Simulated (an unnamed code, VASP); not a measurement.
# KPd2Se2I in VASP and in the unnamed code

```xyz
6
Lattice="3.4249 -5.9299 0.0000 3.4249 5.9299 0.0000 0.0000 0.0000 3.8857" Properties=species:S:1:pos:R:3 pbc="T T T"
K     3.4249    0.0000    0.0000
Pd    1.7125    2.9650    1.9429
Pd    1.7125   -2.9650    1.9429
Se    3.4249    3.9498    0.0000
Se    3.4249   -3.9498    0.0000
I     0.0000    0.0000    1.9429
```

Change from the starting cell: species swapped into the CeB2Ir2Rh type (Cmmm, No. 65).

Alike in both runs: task relaxation of cell and atoms; functional PBE; k mesh 2 × 2 × 3; occupations gaussian, width 0.15 eV; no spin polarisation.

|  | VASP | unnamed code |
| --- | --- | --- |
| version | VASP 6.6.1 | unnamed code |
| potentials or method | VASP PAW PBE potentials, release 64 (K_sv, Pd, Se, I), cutoff 600 eV | scalar-relativistic, plane waves, PAW |
| valence electrons in the cell | 48 | 94 |

```tsv
	VASP	unnamed code	unnamed code less VASP
gap on the k mesh at the Fermi level, each at its own relaxed structure (eV)	0.22	0.26	+0.042
relaxed volume (Å³/atom)	31.04	30.26	-0.777
relaxed length of the cell vector where the two differ most in proportion (Å)	9.491	9.208	-0.2825
```

VASP's potentials hold 48 valence electrons a cell and the unnamed code's 94, so a difference there can come from the potentials and not from the codes.

The k mesh is coarse, so the values compare programs but aren't converged. Spin-orbit coupling is off throughout. Noted on VASP's run: the volume moved by over 15 %.

Run times:

|  | VASP | unnamed code |
| --- | --- | --- |
| wall time | not given | 45 s |
| run on | 1 core | 1 thread |
| processor | AMD EPYC 7R13 | Intel Xeon 6975P-C (Granite Rapids) |
| launch command | `mpirun -np 1 vasp_std > vasp.out` | `dft run input.yaml --threads 1 --pin off --max-ram 2560MiB --backend cpu --events-out ev --progress --plain --runs-dir out` |

Each time is that of a single run on a shared host, so it is rough. The unnamed code's time covers its whole relaxation, of 17 steps. The unnamed code was a development build. These times show the scale of the cost.
